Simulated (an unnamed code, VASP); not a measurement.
**Two plane-wave programs on KTe6Br**

```
K Te Br
1.0
     6.82594    0.00000    0.00000
    -3.41297    5.91144    0.00000
     0.00000    0.00000    6.14533
K Te Br
1 6 1
Direct
  0.00000 0.00000 0.50000
  0.50000 0.00000 0.74233
  0.00000 0.50000 0.74233
  0.50000 0.50000 0.74233
  0.00000 0.50000 0.25767
  0.50000 0.00000 0.25767
  0.50000 0.50000 0.25767
  0.00000 0.00000 0.00000
```

Alike in both runs: functional PBE; k mesh 3 × 3 × 4; occupations gaussian, width 0.1 eV; no spin polarisation.

The unnamed code relaxed the structure, and its values are those at the end. VASP's run is a single point on that final structure, the one shown.

|  | VASP | unnamed code |
| --- | --- | --- |
| version | VASP 6.6.1 | unnamed code |
| potentials or method | VASP PAW PBE potentials, release 64 (K_sv, Te, Br) | scalar-relativistic, plane waves, PAW |
| plane-wave cutoff (eV) | 520 | 420 |
| valence electrons in the cell | 52 | 112 |

|  | VASP | unnamed code | unnamed code less VASP |
| --- | --- | --- | --- |
| gap on the k mesh at the Fermi level (eV) | none | none | - |
| pressure (GPa) | -0.1 | -0.1 | +0.01 |
| rms of the force components (eV/Å) | 0.012 | 0.010 | -0.0015 |

A gap of «none» marks a metal or a gap that the smearing closes. With one functional, cell and mesh, what is left measures potentials, basis and numerics. VASP's potentials hold 52 valence electrons a cell and the unnamed code's 112, so a difference there can come from the potentials and not from the codes.

Spin-orbit coupling is off throughout.

Cost of the runs:

|  | unnamed code | VASP |
| --- | --- | --- |
| wall time | 142 s | not given |
| run on | 1 thread | 1 core |
| processor | Arm Neoverse N1 | virtual AMD Turin |
| launch command | `dft run input.yaml --threads 1 --pin off --max-ram 2560MiB --backend cpu --events-out ev --progress --plain --runs-dir out` | `mpirun -np 1 vasp_std > vasp.out` |

Each time is that of a single run on a host shared with other jobs, which can slow it. The unnamed code's time covers its whole relaxation, of 7 steps. The unnamed code was a development build. These times show the scale of the cost.
